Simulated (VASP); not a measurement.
YN, 2 atoms in the cell. Symmetry: P-6m2, No. 187, hexagonal system. Conventional cell: a = 3.332 Å, b = 3.332 Å, c = 3.032 Å, α = 90.00°, β = 90.00°, γ = 120.00°. Y (site symmetry -6m2) has 6 N at 2.45 Å and 2 Y at 3.03 Å within 3.2 Å. Within 3.2 Å of N (site symmetry -6m2) lie 6 Y at 2.45 Å and 2 N at 3.03 Å. 

| Item | Value |
| --- | --- |
| Program | VASP 6.6.1 |
| Task | single point |
| Functional | PBE |
| Potentials or basis | VASP PAW PBE potentials, release 64 (Y_sv, N) |
| Cutoff | 600 eV |
| k mesh | 9 × 9 × 9 |
| Occupations | fermi-dirac, width 0.05 eV |
| Spin | no spin polarisation |
| Dipole correction | no |
| Further INCAR settings | ALGO = Normal; EDIFF = 1e-06; NBANDS = 15 |

Potentials or basis: VASP PAW PBE potentials, release 64 (Y_sv, N).

The run is started by

```sh
$ cat potpaw_PBE.64/Y_sv/POTCAR potpaw_PBE.64/N/POTCAR > POTCAR
$ mpirun -np 1 vasp_std > vasp.out
```

Hardware: 1 thread of Intel Xeon 8259CL (shared host).

Question: Estimate the wall time of this run.

Answer: It took 70 s on 1 thread of Intel Xeon 8259CL, with other jobs on the host, peak memory 0.22 GiB. Counts: scf iterations 13, k points 125.
